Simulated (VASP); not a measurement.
CaS, 2 atoms in the cell. Symmetry: Fm-3m, No. 225, cubic system. The conventional cell has a = 5.633 Å, b = 5.633 Å, c = 5.633 Å, α = 90.00°, β = 90.00°, γ = 90.00°. Ca (site symmetry m-3m) has 6 S at 2.82 Å within 3.7 Å. S (site symmetry m-3m) has 6 Ca at 2.82 Å within 3.7 Å. 

| Property | Result |
| --- | --- |
| Program | VASP 6.6.1 |
| Task | single point |
| Functional | PBEsol |
| Potentials or basis | VASP PAW PBE potentials, release 64 (Ca_sv, S) |
| Cutoff | 500 eV |
| k mesh | 8 × 8 × 8 |
| Occupations | gaussian, width 0.02 eV |
| Spin | no spin polarisation |
| Dipole correction | no |
| Further INCAR settings | ALGO = Normal; EDIFF = 1e-06; NBANDS = 15 |

Potentials or basis: VASP PAW PBE potentials, release 64 (Ca_sv, S).

The run is started by

```bash
$ cat potpaw_PBE.64/Ca_sv/POTCAR potpaw_PBE.64/S/POTCAR > POTCAR
$ mpirun -np 1 vasp_std > vasp.out
```

Hardware: 1 thread of Intel(R) Xeon(R) Platinum 8259CL CPU @ 2.50GHz (Skylake/Cascade Lake), with other jobs on the host.

**Question.** Estimate the wall time of this run.

**Answer.** It took 20 s on 1 thread of Intel(R) Xeon(R) Platinum 8259CL CPU @ 2.50GHz (Skylake/Cascade Lake), on a shared host, peak memory 0.17 GiB. Counts: scf iterations 12, k points 29.
